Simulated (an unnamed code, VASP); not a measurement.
CdGa: VASP beside the unnamed code

```
Cd Ga
1.0
     3.49100    0.00000    0.00000
     0.00000    3.49100    0.00000
     0.00000    0.00000    3.49100
Cd Ga
1 1
Direct
  0.00000 0.00000 0.00000
  0.50000 0.50000 0.50000
```

Alike in both runs: task single point; functional PBE; k mesh 6 × 6 × 6; occupations gaussian, width 0.1 eV; no spin polarisation.

```csv
,VASP,unnamed code
version,VASP 6.6.1,unnamed code
potentials or method,"VASP PAW PBE potentials, release 64 (Cd, Ga_d)","scalar-relativistic, plane waves, PAW"
plane-wave cutoff (eV),520,420
valence electrons in the cell,25,33
```

|  | VASP | unnamed code | unnamed code less VASP |
| --- | --- | --- | --- |
| gap on the k mesh at the Fermi level (eV) | none | none | - |
| pressure (GPa) | 2.1 | 2.0 | -0.11 |

A gap of «none» marks a metal or a gap that the smearing closes. The functional is the same, so the differences come from potentials, cutoffs and numerics. VASP's potentials hold 25 valence electrons a cell and the unnamed code's 33, so a difference there can come from the potentials and not from the codes.

Run times:

|  | VASP | unnamed code |
| --- | --- | --- |
| wall time | not given | 2.7 s |
| run on | 1 core | 1 thread |
| processor | Intel Xeon Platinum 8559C (Emerald Rapids) | not recorded |
| launch command | `mpirun -np 1 vasp_std > vasp.out` | `dft run input.yaml --threads 1 --pin off --max-ram 2560MiB --backend cpu --events-out ev --progress --plain --runs-dir out` |

Each run was timed once on a host shared with other jobs, which can slow it. A run may also have computed things that aren't shown. The unnamed code was a development build. These times show the scale of the cost.
